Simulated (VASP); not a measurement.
# MoS2 (P6_3/mmc) in VASP: relaxation of cell and atoms with PBE+D3(BJ)

Aim: the relaxation of cell and atoms of MoS2 with PBE+D3(BJ).

Program: VASP 6.6.1. These are calculated values, not measurements. Logs are shortened: lines on timing, memory, paths and dates and some standing lists are left out, and cuts for length are marked.

### 1 The cell of the first run

Symmetry: P6_3/mmc, No. 194, hexagonal system. The conventional cell has a = 3.250 Å, b = 3.250 Å, c = 13.200 Å, α = 90.00°, β = 90.00°, γ = 120.00°. Mo (site symmetry -6m2) has 6 S at 2.46 Å and 6 Mo at 3.25 Å within 3.3 Å. S (site symmetry 3m) has 3 Mo at 2.46 Å and 7 S at 3.17 to 3.25 Å within 3.3 Å.

### 2 Relaxation of cell and atoms, PBE+D3(BJ)

The input, INCAR:

```
  PREC = Accurate
  ENCUT = 500
  EDIFF = 1E-7
  ISMEAR = -1
  SIGMA = 0.02
  LREAL = F
  LASPH = T
  NELM = 120
  ALGO = Normal
  ISIF = 3
  LWAVE = F
  LCHARG = F
  GGA = PE
  IVDW = 12
  IBRION = 2
  NSW = 80
  EDIFFG = -0.01
  GGA_COMPAT = F
  NELMIN = 4
```

The input, KPOINTS:

```
regular mesh
0
Gamma
  5 5 2
```

The input, POSCAR:

```
MoS2
1.0
    3.2500000000      0.0000000000      0.0000000000
   -1.6250000000      2.8145830000      0.0000000000
    0.0000000000      0.0000000000     13.2000000000
Mo S
2 4
Direct
    0.3333333000      0.6666667000      0.2500000000
    0.6666667000      0.3333333000      0.7500000000
    0.3333333000      0.6666667000      0.6300000000
    0.6666667000      0.3333333000      0.1300000000
    0.6666667000      0.3333333000      0.3700000000
    0.3333333000      0.6666667000      0.8700000000
```

Potentials or basis: VASP PAW PBE potentials, release 64 (Mo_sv, S).

Started as:

```bash
$ cat potpaw_PBE.64/Mo_sv/POTCAR potpaw_PBE.64/S/POTCAR > POTCAR
$ mpirun -np 1 vasp_std > vasp.out
```

OUTCAR:

```text
PREC = Accurate
   ENCUT = 500
   EDIFF = 1E-7
   ISMEAR = -1
   LREAL = F
   LASPH = T
   NELM = 120
   ISIF = 3
   GGA = PE
   IVDW = 12
   IBRION = 2
   NSW = 80
   EDIFFG = -0.01
   NELMIN = 4
 IVDW          = 12

 ion  position               nearest neighbor table
   1  0.333  0.667  0.250-   4 2.46   5 2.46   4 2.46   5 2.46   4 2.46   5 2.46
   2  0.667  0.333  0.750-   3 2.46   6 2.46   3 2.46   6 2.46   3 2.46   6 2.46
   3  0.333  0.667  0.630-   2 2.46   2 2.46   2 2.46
   4  0.667  0.333  0.130-   1 2.46   1 2.46   1 2.46
   5  0.667  0.333  0.370-   1 2.46   1 2.46   1 2.46
   6  0.333  0.667  0.870-   2 2.46   2 2.46   2 2.46

  LATTYP: Found a hexagonal cell.
 ALAT       =     3.2500000000
 C/A-ratio  =     4.0615384615

  Lattice vectors:

 A1 = (   3.2500000000,   0.0000000000,   0.0000000000)
 A2 = (  -1.6250000000,   2.8145830000,   0.0000000000)
 A3 = (   0.0000000000,   0.0000000000,  13.2000000000)

Analysis of symmetry for initial positions (statically):
=====================================================================
 Subroutine PRICEL returns:
 Original cell was already a primitive cell.

 Routine SETGRP: Setting up the symmetry group for a
 hexagonal supercell.

 Subroutine GETGRP returns: Found 24 space group operations
 (whereof 12 operations were pure point group operations)
 out of a pool of 24 trial point group operations.

The static configuration has the point symmetry D_3d.
 The point group associated with its full space group is D_6h.

Analysis of symmetry for dynamics (positions and initial velocities):
=====================================================================
 Subroutine PRICEL returns:
 Original cell was already a primitive cell.

 Routine SETGRP: Setting up the symmetry group for a
 hexagonal supercell.

 Subroutine GETGRP returns: Found 24 space group operations
 (whereof 12 operations were pure point group operations)
 out of a pool of 24 trial point group operations.

The dynamic configuration has the point symmetry D_3d.
 The point group associated with its full space group is D_6h.

 Subroutine INISYM returns: Found 24 space group operations
 (whereof 12 operations are pure point group operations),
 and found     1 'primitive' translations

----------------------------------------------------------------------------------------

                                     Primitive cell

  volume of cell :     120.7456

  direct lattice vectors                    reciprocal lattice vectors
     3.250000000  0.000000000  0.000000000     0.307692308  0.177646209  0.000000000
    -1.625000000  2.814583000  0.000000000     0.000000000  0.355292418  0.000000000
     0.000000000  0.000000000 13.200000000     0.000000000  0.000000000  0.075757576

  length of vectors
     3.250000000  3.250000379 13.200000000     0.355292460  0.355292418  0.075757576

  position of ions in fractional coordinates (direct lattice)
     0.333333300  0.666666700  0.250000000
     0.666666700  0.333333300  0.750000000
     0.333333300  0.666666700  0.630000000
     0.666666700  0.333333300  0.130000000
     0.666666700  0.333333300  0.370000000
     0.333333300  0.666666700  0.870000000

  ion indices of the primitive-cell ions
   primitive index   ion index
                 1           1
                 2           2
                 3           3
                 4           4
                 5           5
                 6           6

----------------------------------------------------------------------------------------

 KPOINTS: regular mesh

Automatic generation of k-mesh.
 Grid dimensions read from file:
 generate k-points for:    5    5    2

 Generating k-lattice:

  Cartesian coordinates                     Fractional coordinates (reciprocal lattice)
     0.061538462  0.035529242  0.000000000     0.200000000  0.000000000  0.000000000
     0.000000000  0.071058484  0.000000000     0.000000000  0.200000000  0.000000000
     0.000000000  0.000000000  0.037878788     0.000000000  0.000000000  0.500000000

  Length of vectors
     0.071058492  0.071058484  0.037878788

  Shift w.r.t. Gamma in fractional coordinates (k-lattice)
     0.000000000  0.000000000  0.000000000

 Subroutine IBZKPT returns following result:
 ===========================================

 Found     10 irreducible k-points:

 Following reciprocal coordinates:
            Coordinates               Weight
  0.000000  0.000000  0.000000      1.000000
  0.200000  0.000000  0.000000      6.000000
  0.400000  0.000000  0.000000      6.000000
  0.200000  0.200000  0.000000      6.000000
  0.400000  0.200000  0.000000      6.000000
  0.000000  0.000000  0.500000      1.000000
  0.200000  0.000000  0.500000      6.000000
  0.400000  0.000000  0.500000      6.000000
  0.200000  0.200000  0.500000      6.000000
  0.400000  0.200000  0.500000      6.000000
   k-points           NKPTS =     10   k-points in BZ     NKDIM =     10   number of bands    NBANDS=     31
   number of dos      NEDOS =    301   number of ions     NIONS =      6
   total plane-waves  NPLWV =  55296
   dimension x,y,z NGX =    24 NGY =   24 NGZ =   96
   dimension x,y,z NGXF=    48 NGYF=   48 NGZF=  192
   ions per type =               2   4
   NGX,Y,Z   is equivalent  to a cutoff of  12.28, 12.28, 12.09 a.u.
   NGXF,Y,Z  is equivalent  to a cutoff of  24.55, 24.55, 24.18 a.u.
 SYSTEM =  unknown system
   PREC   = accura    normal or accurate (medium, high low for compatibility)
   ISTART =      0    job   : 0-new  1-cont  2-samecut
   ICHARG =      2    charge: 1-file 2-atom 10-const
   ISPIN  =      1    spin polarized calculation?
   LNONCOLLINEAR =      F non collinear calculations
   LSORBIT =      F    spin-orbit coupling
   LASPH  =      T    aspherical Exc in radial PAW
   ENCUT  =  500.0 eV  36.75 Ry    6.06 a.u.   5.93  5.93 24.07*2*pi/ulx,y,z
   NELM   =    120;   NELMIN=  4; NELMDL= -5     # of ELM steps
   EDIFF  = 0.1E-06   stopping-criterion for ELM
   LREAL  =      F    real-space projection
   EDIFFG = -.1E-01   stopping-criterion for IOM
   NSW    =     80    number of steps for IOM
   IBRION =      2    ionic relax: 0-MD 1-quasi-New 2-CG
   NFREE  =      1    steps in history (QN), initial steepest desc. (CG)
   ISIF   =      3    stress and relaxation
   ISYM   =      2    0-nonsym 1-usesym 2-fastsym
   POTIM  = 0.5000    time-step for ionic-motion
   TEBEG  =    0.0;   TEEND  =   0.0 temperature during run
   PSTRESS=    0.0 pullay stress
   NELECT =      52.0000    total number of electrons
   NUPDOWN=      -1.0000    fix difference up-down
   EMIN   =  10.00;   EMAX   =-10.00  energy-range for DOS
   EFERMI =   0.00;   METHOD = LEGACY
   ISMEAR =    -1;   SIGMA  =   0.02  broadening in eV -4-tet -1-fermi 0-gaus
   EFERMI_NEDOS =   21; number of points for ismear=-14 and -15
   IALGO  =     38    algorithm
   IMIX   =      4    mixing-type and parameters
     AMIX     =   0.40;   BMIX     =  1.00
     AMIX_MAG =   1.60;   BMIX_MAG =  1.00
  volume/ion in A,a.u.               =      20.12       135.81
  Fermi-wavevector in a.u.,A,eV,Ry     =   1.236286  2.336241 20.795174  1.528402
  Thomas-Fermi vector in A             =   2.370900
   LORBIT       =      0    0 simple, 1 ext, 2 COOP (PROOUT), +10 PAW based schemes
   GGA     = PE    functional components
   LHFCALC =     F    Hartree Fock is set to
   AEXX    =    0.0000 exact exchange contribution
   IVDW    =    12    specifies the selected vdW correction
   LEPSILON=     F    determine dielectric tensor
   LRPA    =     F    only Hartree local field effects (RPA)
 conjugate gradient relaxation of ions
 non-spin polarized calculation
  energy-cutoff  :      500.00
  volume of cell :      120.75
 maximum number of plane-waves:      3092
 NGX is ok and might be reduce to    24

--------------------------------------- Ionic step        1  -------------------------------------------

 number of electron      52.0000001 magnetization

 Free energy of the ion-electron system (eV)
  ---------------------------------------------------
  ext. energy  EPLUGINS =         0.00000000
  ---------------------------------------------------
  free energy    TOTEN  =       -43.55940992 eV

  energy without entropy =      -43.55940992  energy(sigma->0) =      -43.55940992

------------------------ aborting loop because EDIFF is reached ----------------------------------------

 Edisp (eV)   -2.25278

 E8    (eV) :    -0.9104

  FORCE on cell =-STRESS in cart. coord.  units (eV):
  Direction    XX          YY          ZZ          XY          YZ          ZX
  --------------------------------------------------------------------------------------
  -------------------------------------------------------------------------------------
  Total      -7.25712    -7.25712    -6.53126     0.00000     0.00000     0.00000
  in kB     -96.29496   -96.29499   -86.66345     0.00000     0.00000     0.00000
  external pressure =      -93.08 kB  Pullay stress =        0.00 kB
[... 109 lines left out ...]
  FREE ENERGIE OF THE ION-ELECTRON SYSTEM (eV)
  ---------------------------------------------------
  free  energy   TOTEN  =       -46.0702482432 eV

  energy  without entropy=      -46.0702482432  energy(sigma->0) =      -46.07024824

[... ionic steps 4 to 18 ...]

--------------------------------------- Ionic step       19  -------------------------------------------

 number of electron      51.9999999 magnetization

------------------------ aborting loop because EDIFF is reached ----------------------------------------

 Edisp (eV)   -2.63412

 E8    (eV) :    -1.0621
[... 77 lines left out ...]
  energy  without entropy=      -46.1779195703  energy(sigma->0) =      -46.17791957

--------------------------------------- Ionic step       21  -------------------------------------------

 number of electron      51.9999999 magnetization

 Free energy of the ion-electron system (eV)
  ---------------------------------------------------
  ext. energy  EPLUGINS =         0.00000000
  ---------------------------------------------------
  free energy    TOTEN  =       -43.54555664 eV

  energy without entropy =      -43.54555664  energy(sigma->0) =      -43.54555664

 E-fermi :   8.3836     XC(G=0): -11.0316

 val. band max:        7.9854765609   @ k =   0.0000   0.0000   0.0000
 cond. band min:       8.8152388089   @ k =   0.2000   0.2000   0.0000
 fundamental gap:      0.8297622480
 Fermi energy:         8.3836180621

 k-point     1 :       0.0000    0.0000    0.0000
  band No.  band energies     occupation
      1     -53.5588      2.00000
      2     -53.5588      2.00000
      3     -27.7233      2.00000
      4     -27.7232      2.00000
      5     -27.4804      2.00000
      6     -27.4804      2.00000
[... 366 lines left out ...]
  FREE ENERGIE OF THE ION-ELECTRON SYSTEM (eV)
  ---------------------------------------------------
  free  energy   TOTEN  =       -46.1779561685 eV

  energy  without entropy=      -46.1779561684  energy(sigma->0) =      -46.17795617

 reached required accuracy - stopping structural energy minimisation
```

Run time: 9.2 min. Hardware: 1 thread of Intel Xeon 8259CL, shared host; peak memory 0.26 GiB.

Results:

| Item | Value |
| --- | --- |
| Free energy | -46.1780 eV |
| Relaxed volume | 17.26 Å³/atom |
| Relaxed cell | a = 3.148 Å, b = 3.148 Å, c = 12.070 Å, α = 90.00°, β = 90.00°, γ = 120.00° |
| Space group after relaxing (to 0.1 Å) | P6_3/mmc (No. 194) |
| Energy gained by relaxing | 61.0 meV/atom |
| Ionic steps | 21 |
| Pressure after relaxing | 0.0 GPa |
| Largest force after relaxing | 0.006 eV/Å |
| Band gap on the k mesh | 0.83 eV (least direct gap 2.09 eV) |
| Dispersion energy per atom | -0.439 eV |

Forces in eV/Å, atoms in the order of the input:
```
Mo   0.000  0.000  0.000
Mo   0.000  0.000  0.000
S    0.000  0.000  0.006
S    0.000  0.000  0.006
S    0.000  0.000 -0.006
S    0.000  0.000 -0.006
```

Step by step:
```csv
step,energy change (eV),largest force (eV/Å),pressure (GPa),volume (Å³)
1,0.0000,0.7668,-9.31,120.75
2,0.5983,3.1459,22.05,101.44
3,-0.2581,0.3890,-0.80,113.35
4,-0.2583,0.4247,-0.52,113.15
5,-0.2868,0.1497,-0.29,111.61
6,-0.2871,0.1204,-0.26,111.44
7,-0.2962,0.1399,-0.08,110.72
8,-0.3206,0.2034,0.54,108.57
9,-0.3479,0.3422,2.17,104.29
10,-0.3473,0.3853,2.88,102.77
11,-0.3494,0.3602,2.74,102.69
12,-0.3546,0.2848,2.33,102.44
13,-0.3595,0.1351,1.56,101.95
14,-0.3596,0.1066,1.42,101.86
15,-0.3610,0.0908,1.23,102.07
16,-0.3642,0.0434,0.68,102.69
17,-0.3654,0.0513,-0.36,103.94
18,-0.3657,0.0206,-0.04,103.54
19,-0.3657,0.0182,-0.01,103.50
20,-0.3657,0.0150,0.00,103.52
21,-0.3658,0.0056,0.01,103.57
```

Final structure:
```cif
data_structure
_symmetry_space_group_name_H-M 'P 1'
_symmetry_Int_Tables_number 1
_cell_length_a 3.1477
_cell_length_b 3.1477
_cell_length_c 12.0697
_cell_angle_alpha 90.000
_cell_angle_beta 90.000
_cell_angle_gamma 120.000
_cell_volume 103.57
loop_
_atom_site_label
_atom_site_type_symbol
_atom_site_fract_x
_atom_site_fract_y
_atom_site_fract_z
_atom_site_occupancy
Mo1 Mo 0.33333 0.66667 0.25000 1
Mo2 Mo 0.66667 0.33333 0.75000 1
S1 S 0.33333 0.66667 0.62025 1
S2 S 0.66667 0.33333 0.12025 1
S3 S 0.66667 0.33333 0.37975 1
S4 S 0.33333 0.66667 0.87975 1
```

Levels at points of the mesh, in eV from the valence-band top:
```csv
k point,band 23,band 24,band 25,band 26,band 27,band 28,band 29,band 30
"(0.00, 0.00, 0.00)",-2.15,-1.29,-1.10,0.00,2.09,2.09,2.13,2.13
"(0.00, 0.00, 0.50)",-2.18,-2.18,-0.26,-0.26,2.10,2.10,2.10,2.10
```

Caveat: the k points lie up to 0.46 Å⁻¹ apart in the final cell.
